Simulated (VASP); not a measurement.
Set up this calculation in VASP 6.6.1, as the native input.

```
Task                   : single point
Functional             : LDA
Potentials or basis    : VASP PAW LDA potentials, release 64 (Si)
Cutoff                 : 500 eV
k mesh                 : 10 × 10 × 4
Occupations            : gaussian, width 0.03 eV
Spin                   : no spin polarisation
Dipole correction      : no
Further INCAR settings : ALGO = Normal; EDIFF = 1e-06; NBANDS = 26
```

The structure of Si lies in POSCAR:

```
Si
1.0
    0.0000000000      0.0000000000      3.8167298959
    3.3012718583     -3.3012718583     -1.9083649480
    6.6025437166      6.6025437166      0.0000000000
Si
8
Direct
    0.0000000000      0.0000000000      0.1788433299
    0.5000000000      0.0000000000      0.6788433299
    0.5000000000      0.0000000000      0.3211566701
    0.0000000000      0.0000000000      0.8211566701
    0.8211566701      0.6423133401      0.0000000000
    0.3211566701      0.6423133401      0.5000000000
    0.1788433299      0.3576866599      0.0000000000
    0.6788433299      0.3576866599      0.5000000000
```

One way to write it, as run:

INCAR

```
SYSTEM = Si
PREC = Accurate ; ENCUT = 500
EDIFF = 1E-6 ; ISMEAR = 0
SIGMA = 0.03 ; LREAL = .FALSE.
LASPH = .TRUE. ; NELM = 120
ALGO = Normal ; ISIF = 2
LWAVE = .FALSE. ; LCHARG = .FALSE.
GGA = CA ; NBANDS = 26
GGA_COMPAT = .FALSE.
```

KPOINTS

```
regular mesh
0
G
  10 10 4
  0 0 0
```

Potentials or basis: VASP PAW LDA potentials, release 64 (Si).

Run with:

```bash
$ cat potpaw_LDA.64/Si/POTCAR > POTCAR
$ mpirun -np 1 vasp_std > vasp.out
```

It gave:

```
Pressure               : 0.1 GPa
Band gap on the k mesh : 0.15 eV
```

It took 5.7 min on 1 thread of Oxide Virtual Turin-like Processor (shared host), peak memory 0.34 GiB.
